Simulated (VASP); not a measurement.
# WSe2 in VASP: a series of runs, part 2 of 2

VASP 6.6.1. Earlier steps stand in the parts before.

**3. Single point, PBE+D3(BJ)**

File INCAR:

```
PREC     = Accurate       # precision mode
ENCUT    = 400            # plane-wave cutoff, eV
EDIFF    = 1E-6           # SCF threshold, eV
ISMEAR   = 0              # smearing method
SIGMA    = 0.1            # smearing width, eV
LREAL    = False          # projectors in reciprocal space
LASPH    = True           # aspherical terms in the spheres
NELM     = 120            # most SCF steps
ALGO     = Normal         # electronic algorithm
ISIF     = 2              # what is computed and relaxed
LWAVE    = False          # write WAVECAR
LCHARG   = False          # write CHGCAR
LDIPOL   = True         
IDIPOL   = 3            
DIPOL    = 0.5 0.5 0.527
GGA      = PE             # functional
IVDW     = 12             # dispersion correction
NBANDS   = 20             # bands
GGA_COMPAT= False        
NELMDL   = -8
```

File KPOINTS:

```
Automatic mesh
0
Gamma
  12 12 1
```

File POSCAR:

```
WSe2
1.0
    3.2272146421      0.0000000000      0.0000000000
   -1.6136073210      2.7948498636      0.0000000000
    0.0000000000      0.0000000000     24.0544431946
W Se
1 2
Direct
    0.6666666667      1.3333333333      0.5267254968
    0.3333333333      0.6666666667      0.5967480967
    0.3333333333      0.6666666667      0.4567028968
```

Potentials or basis: VASP PAW PBE potentials, release 64 (W_sv, Se).

Launch:

```bash
cat potpaw_PBE.64/W_sv/POTCAR potpaw_PBE.64/Se/POTCAR > POTCAR
mpirun -np 1 vasp_std > vasp.out
```

OUTCAR:

```text
PREC = Accurate
   ENCUT = 400
   EDIFF = 1E-6
   ISMEAR = 0
   LREAL = False
   LASPH = True
   NELM = 120
   ISIF = 2
   GGA = PE
   IVDW = 12
   NELMDL = -8
 IVDW          = 12

 ion  position               nearest neighbor table
   1  0.667  0.333  0.527-   2 2.51   2 2.51   2 2.51   3 2.51   3 2.51   3 2.51
   2  0.333  0.667  0.597-   1 2.51   1 2.51   1 2.51
   3  0.333  0.667  0.457-   1 2.51   1 2.51   1 2.51

  LATTYP: Found a hexagonal cell.
 ALAT       =     3.2272146421
 C/A-ratio  =     7.4536235926

  Lattice vectors:

 A1 = (   3.2272146421,   0.0000000000,   0.0000000000)
 A2 = (  -1.6136073210,   2.7948498636,   0.0000000000)
 A3 = (   0.0000000000,   0.0000000000,  24.0544431946)

Analysis of symmetry for initial positions (statically):
=====================================================================
 Subroutine PRICEL returns:
 Original cell was already a primitive cell.

 Routine SETGRP: Setting up the symmetry group for a
 hexagonal supercell.

 Subroutine GETGRP returns: Found 12 space group operations
 (whereof  6 operations were pure point group operations)
 out of a pool of 24 trial point group operations.

The static configuration has the point symmetry C_3v.
[... 169 lines left out ...]
 Fermi energy:        -1.4999524303

 k-point     1 :       0.0000    0.0000    0.0000
  band No.  band energies     occupation
      1     -75.8905      2.00000
      2     -40.1863      2.00000
      3     -39.9967      2.00000
      4     -39.9967      2.00000
      5     -16.9961      2.00000
      6     -15.7036      2.00000
[... 426 lines left out ...]
     19       4.7300      0.00000
     20       6.7542      0.00000

------------------------ aborting loop because EDIFF is reached ----------------------------------------

 vacuum level on the upper side and lower side of the slab       (xc-potential included)        -0.008        -0.008

 Edisp (eV)   -1.05050

 E8    (eV) :    -0.4988

  FORCE on cell =-STRESS in cart. coord.  units (eV):
  Direction    XX          YY          ZZ          XY          YZ          ZX
  --------------------------------------------------------------------------------------
  -------------------------------------------------------------------------------------
  Total       2.21880     2.21880     1.52912     0.00000    -0.00000    -0.00000
  in kB      16.38506    16.38506    11.29200     0.00000    -0.00000    -0.00000
  external pressure =       14.69 kB  Pullay stress =        0.00 kB

 VOLUME and BASIS-vectors are now :
 -----------------------------------------------------------------------------
  energy-cutoff  :      400.00
  volume of cell :      216.96
      direct lattice vectors                 reciprocal lattice vectors
     3.227214642  0.000000000  0.000000000     0.309864732  0.178900486  0.000000000
    -1.613607321  2.794849864  0.000000000     0.000000000  0.357800973  0.000000000
     0.000000000  0.000000000 24.054443195     0.000000000  0.000000000  0.041572361

 POSITION                                       TOTAL-FORCE (eV/Angst)
 -----------------------------------------------------------------------------------
      1.61361      0.93162     12.67009         0.000000     -0.000000      0.000000
     -0.00000      1.86323     14.35444        -0.000000      0.000000      0.462881
     -0.00000      1.86323     10.98573        -0.000000      0.000000     -0.462881
 -----------------------------------------------------------------------------------
    total drift:                               -0.000000      0.000000      0.000033

  FREE ENERGIE OF THE ION-ELECTRON SYSTEM (eV)
  ---------------------------------------------------
  free  energy   TOTEN  =       -22.5813870934 eV

  energy  without entropy=      -22.5813870934  energy(sigma->0) =      -22.58138709

 vacuum level on the upper side and lower side of the slab         3.023         3.024
```

OSZICAR:

```text
N       E                     dE             d eps       ncg     rms          rms(c)
DAV:   1     0.159791887321E+03    0.15979E+03   -0.12099E+04   912   0.839E+02
DAV:   2    -0.931770485202E+01   -0.16911E+03   -0.16472E+03  1044   0.211E+02
DAV:   3    -0.222524579846E+02   -0.12935E+02   -0.12861E+02  1080   0.589E+01
[... 16 lines left out ...]
DAV:  20    -0.215308660111E+02   -0.44972E-04   -0.12783E-06   820   0.345E-03    0.188E-03
DAV:  21    -0.215308765913E+02   -0.10580E-04   -0.45082E-07   828   0.215E-03    0.948E-04
DAV:  22    -0.215308832506E+02   -0.66593E-05   -0.23607E-07   680   0.139E-03    0.610E-04
DAV:  23    -0.215308851371E+02   -0.18866E-05   -0.63512E-08   676   0.663E-04    0.260E-04
DAV:  24    -0.215308854841E+02   -0.34691E-06   -0.55432E-09   548   0.230E-04
   1 F= -.22581387E+02 E0= -.22581387E+02  d E =-.136598E-11
```

stdout:

```text
POSCAR found type information on POSCAR W Se
 POSCAR found :  2 types and       3 ions
 scaLAPACK will be used
 LDA part: xc-table for (Slater+PW92), standard interpolation
 POSCAR, INCAR and KPOINTS ok, starting setup
 FFT: planning ... GRIDC
 FFT: planning ... GRID_SOFT
 FFT: planning ... GRID
 WAVECAR not read
 entering main loop
```

It took 2.5 min on 1 thread of AMD EPYC 7R43 (Zen 3), shared host; peak memory 0.27 GiB.

What came out:

- Free energy: -22.5814 eV
- Largest force: 0.463 eV/Å
- Band gap on the k mesh: 1.64 eV, indirect (least direct gap 1.87 eV)
- Dispersion energy per atom: -0.350 eV

Forces on the atoms (eV/Å):
```
W    0.000  0.000  0.000
Se   0.000  0.000  0.463
Se   0.000  0.000 -0.463
```

Caveat: spin-orbit coupling is left out, which moves the levels of the heavy elements.
